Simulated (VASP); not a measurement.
Crystal: Sc3Al.

```
Sc Al
1.0
     4.42826    0.00000    0.00000
     0.00000    4.42826    0.00000
     0.00000    0.00000    4.42826
Sc Al
3 1
Direct
  0.50000 0.00000 0.50000
  0.00000 0.50000 0.50000
  0.50000 0.50000 0.00000
  0.00000 0.00000 0.00000
```

* Program: VASP 6.6.1
* Task: relaxation of cell and atoms
* Functional: LDA
* Potentials or basis: VASP PAW LDA potentials, release 64 (Sc_sv, Al)
* Cutoff: 600 eV
* k mesh: 10 × 10 × 10
* Occupations: gaussian, width 0.1 eV
* Spin: no spin polarisation

At the start: pressure -4.8 GPa; volume 21.71 Å³/atom.

Question: How do energy, volume and symmetry change on relaxing?

Answer: Over 3 steps the energy falls by 25.2 meV/atom and the volume is 20.12 Å³/atom (-7.3 %); space group Pm-3m (No. 221, to 0.1 Å) before and after.

The path:
| step | energy change (eV) | largest force (eV/Å) | pressure (GPa) | volume (Å³) |
| --- | --- | --- | --- | --- |
| 1 | 0.0000 | 0.0000 | -4.79 | 86.84 |
| 2 | -0.0936 | 0.0000 | 1.48 | 78.94 |
| 3 | -0.1007 | 0.0000 | 0.01 | 80.48 |

Final structure:
```cif
data_structure
_symmetry_space_group_name_H-M 'P 1'
_symmetry_Int_Tables_number 1
_cell_length_a 4.3175
_cell_length_b 4.3175
_cell_length_c 4.3175
_cell_angle_alpha 90.000
_cell_angle_beta 90.000
_cell_angle_gamma 90.000
_cell_volume 80.48
loop_
_atom_site_label
_atom_site_type_symbol
_atom_site_fract_x
_atom_site_fract_y
_atom_site_fract_z
_atom_site_occupancy
Sc1 Sc 0.50000 0.00000 0.50000 1
Sc2 Sc 0.00000 0.50000 0.50000 1
Sc3 Sc 0.50000 0.50000 0.00000 1
Al1 Al 0.00000 0.00000 0.00000 1
```

Timing: the LDA cell relaxation behind this (4 atoms in its input) took 5.8 min (wall time) on one MPI rank of Intel Xeon 8481C. The command was `mpirun -np 1 vasp_std > vasp.out`. The host was shared, so the time is rough.
